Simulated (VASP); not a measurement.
Sc3MoS2 (an interface model): single point with PBEsol+D3(BJ)

System: Sc3MoS2 (an interface model).

```
CELL_PARAMETERS angstrom
1.60856 2.78611 0.00000
-3.21712 0.00000 0.00000
0.00000 0.00000 25.02769
ATOMIC_POSITIONS crystal
Sc 0.33333 0.66667 0.27969
Sc 0.66667 0.33333 0.37812
Sc 0.33333 0.66667 0.47801
S 0.33333 0.66667 0.58088
S 0.33333 0.66667 0.70437
Mo 0.00000 0.00000 0.64351
```

* Program: VASP 6.6.1
* Task: single point
* Functional: PBEsol
* Dispersion: D3(BJ)
* Potentials or basis: VASP PAW PBE potentials, release 64 (Sc_sv, S, Mo_sv)
* Cutoff: 400 eV
* k mesh: 12 × 12 × 1
* Occupations: methfessel-paxton, width 0.1 eV
* Spin: no spin polarisation

* Largest force: 0.021 eV/Å
* Band gap on the k mesh: zero (an odd number of electrons rules out a gap without spin polarisation)
* Dispersion energy per atom: -0.331 eV

Forces on the atoms (eV/Å):
```
Sc   0.000  0.000 -0.006
Sc   0.000  0.000 -0.003
Sc   0.000  0.000 -0.021
S    0.000  0.000  0.011
S    0.000  0.000  0.004
Mo   0.000  0.000  0.014
```

Levels at points of the mesh, in eV from the Fermi level:
| k point | band 26 | band 27 | band 28 | band 29 | band 30 | band 31 | band 32 | band 33 | band 34 | band 35 |
| --- | --- | --- | --- | --- | --- | --- | --- | --- | --- | --- |
| (0.00, 0.00, 0.00) | -3.09 | -2.05 | -1.42 | 0.03 | 0.91 | 0.91 | 0.95 | 1.47 | 1.47 | 1.54 |
| (0.50, 0.00, 0.00) | -1.48 | -1.35 | -1.12 | -0.39 | -0.15 | 0.38 | 0.62 | 0.71 | 1.33 | 1.58 |

It took 6.4 min on 1 thread of Intel Xeon 8481C, with other jobs on the host, peak memory 0.35 GiB.

Caveat: the PAW data sets were made with another functional, which shifts forces and pressure a little.
